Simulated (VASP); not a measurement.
Write the native input for VASP 6.6.1 that does the following.

```
Task                   : single point
Functional             : r2SCAN
Potentials or basis    : VASP PAW PBE potentials, release 64 (Cu)
Cutoff                 : 660 eV
k mesh                 : 20 × 20 × 20
Occupations            : gaussian, width 0.1 eV
Spin                   : no spin polarisation
Dipole correction      : no
Further INCAR settings : ALGO = Normal; EDIFF = 1e-06; NBANDS = 12
```

Crystal: Cu.

```
CELL_PARAMETERS angstrom
0.00000 1.78942 1.78942
1.78942 0.00000 1.78942
1.78942 1.78942 0.00000
ATOMIC_POSITIONS crystal
Cu 0.00000 0.00000 0.00000
```

One way to write it, as run:

POSCAR

```
Cu
1.0
    0.0000000000      1.7894216094      1.7894216094
    1.7894216094      0.0000000000      1.7894216094
    1.7894216094      1.7894216094      0.0000000000
Cu
1
Direct
    0.0000000000      0.0000000000      0.0000000000
```

INCAR.step1

```
  ALGO = Normal
  EDIFF = 1E-5
  ENCUT = 660
  GGA = PE
  GGA_COMPAT = False
  ISMEAR = 0
  LASPH = True
  LCHARG = False
  LREAL = False
  LWAVE = True
  NBANDS = 12
  NELM = 120
  PREC = Accurate
  SIGMA = 0.1
```

INCAR.step2

```
  ALGO = Normal
  EDIFF = 1E-6
  ENCUT = 660
  GGA_COMPAT = False
  ISIF = 2
  ISMEAR = 0
  ISTART = 1
  LASPH = True
  LCHARG = False
  LMIXTAU = True
  LREAL = False
  LWAVE = False
  METAGGA = R2SCAN
  NBANDS = 12
  NELM = 120
  PREC = Accurate
  SIGMA = 0.1
```

KPOINTS

```
k-points
0
Gamma
  20 20 20
```

Potentials or basis: VASP PAW PBE potentials, release 64 (Cu).

Run with:

```sh
$ cat potpaw_PBE.64/Cu/POTCAR > POTCAR
$ cp INCAR.step1 INCAR
$ mpirun -np 1 vasp_std > vasp.out
$ cp INCAR.step2 INCAR
$ mpirun -np 1 vasp_std > vasp.out
```

Results of the run:

* Pressure: 0.2 GPa
* Band gap on the k mesh: zero (an odd number of electrons rules out a gap without spin polarisation)

Caveat: the PAW data sets were made with another functional, which shifts forces and pressure a little.

Wall time 3.2 min on 1 thread of Intel Xeon 8481C, on a shared host, peak memory 0.18 GiB.
